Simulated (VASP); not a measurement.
Wanted: the native input for a VASP 6.6.1 run.

| Item | Value |
| --- | --- |
| Task | single point |
| Functional | PBE |
| Dispersion | D4 |
| Potentials or basis | VASP PAW PBE potentials, release 64 (Bi_d, Te) |
| Cutoff | 520 eV |
| k mesh | 7 × 7 × 7 |
| Occupations | fermi-dirac, width 0.05 eV |
| Spin | no spin polarisation |
| Dipole correction | no |
| Further INCAR settings | ALGO = Normal; EDIFF = 1e-06; NBANDS = 32 |

The structure of Bi2Te3 lies in POSCAR:

```
Bi2Te3
1.0
    2.1633612316      1.2490171894     10.0282759508
   -2.1633612316      1.2490171894     10.0282759508
    0.0000000000     -2.4980343789     10.0282759508
Bi Te
2 3
Direct
    0.6000000000      0.6000000000      0.6000000000
    0.4000000000      0.4000000000      0.4000000000
    0.7905000000      0.7905000000      0.7905000000
    0.2095000000      0.2095000000      0.2095000000
    0.0000000000      0.0000000000      0.0000000000
```

These files were run (other wordings do the same):

INCAR

```
SYSTEM = Bi2Te3
ALGO = Normal ; EDIFF = 1E-6
ENCUT = 520 ; GGA = PE
ISIF = 2 ; ISMEAR = -1
IVDW = 13 ; LASPH = .TRUE.
LCHARG = .TRUE. ; LELF = .TRUE.
LREAL = .FALSE. ; LVHAR = .TRUE.
LWAVE = .FALSE. ; NBANDS = 32
NELM = 80 ; PREC = Accurate
SIGMA = 0.05
```

KPOINTS

```
k-points
0
G
  7 7 7
  0 0 0
```

Potentials or basis: VASP PAW PBE potentials, release 64 (Bi_d, Te).

Command:

```sh
$ cat potpaw_PBE.64/Bi_d/POTCAR potpaw_PBE.64/Te/POTCAR > POTCAR
$ mpirun -np 1 vasp_std > vasp.out
```

Results of the run:

```
Pressure                   : 1.9 GPa
Largest force              : 0.230 eV/Å
Band gap on the k mesh     : 0.25 eV
Dispersion energy per atom : -0.511 eV
```

Caveat: spin-orbit coupling is left out, which moves the levels of the heavy elements.

Wall time 18 min on 1 thread of AMD EPYC 7R13 Processor (Zen 3) (shared host), peak memory 0.97 GiB.
